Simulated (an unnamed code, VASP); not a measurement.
One calculation of GaP, two programs

```
CELL_PARAMETERS angstrom
0.00000 2.87696 2.44541
2.87696 0.00000 2.44541
2.87696 2.87696 0.00000
ATOMIC_POSITIONS crystal
Ga 0.00000 0.00000 0.00000
P 0.75000 0.75000 0.75000
```

Alike in both runs: task single point; functional r2SCAN; k mesh 10 × 10 × 10; occupations gaussian, width 0.05 eV; no spin polarisation.

|  | VASP | unnamed code |
| --- | --- | --- |
| version | VASP 6.6.1 | unnamed code |
| potentials or method | VASP PAW PBE potentials, release 64 (Ga_d, P) | scalar-relativistic, plane waves, PAW |
| plane-wave cutoff (eV) | 520 | 500 |
| valence electrons in the cell | 18 | 18 |

VASP gave:

| Property | Result |
| --- | --- |
| gap on the k mesh at the Fermi level (eV) | 0.37 |
| least direct gap on the mesh (eV) | 1.69 |
| pressure (GPa) | -0.6 |
| traceless stress, the component that is largest in VASP (GPa) | 6.51 |

Q: Which values does the unnamed code return?

A: gap on the k mesh at the Fermi level (eV): 0.37; least direct gap on the mesh (eV): 1.71; pressure (GPa): -0.6; traceless stress, the component that is largest in VASP (GPa): 6.48.

VASP's potentials were made for PBE, not for r2SCAN.

How long it took:

- unnamed code: 21 s of wall time on 1 thread of an Intel Xeon at 2.5 GHz (Skylake/Cascade Lake), started by `dft run input.yaml --threads 1 --pin off --max-ram 2560MiB --backend cpu --events-out ev --progress --plain --runs-dir out`.

Each time is that of a single run on a host shared with other jobs, which can slow it. A time includes anything else that the run computed. The unnamed code was a development build. These times show the scale of the cost.
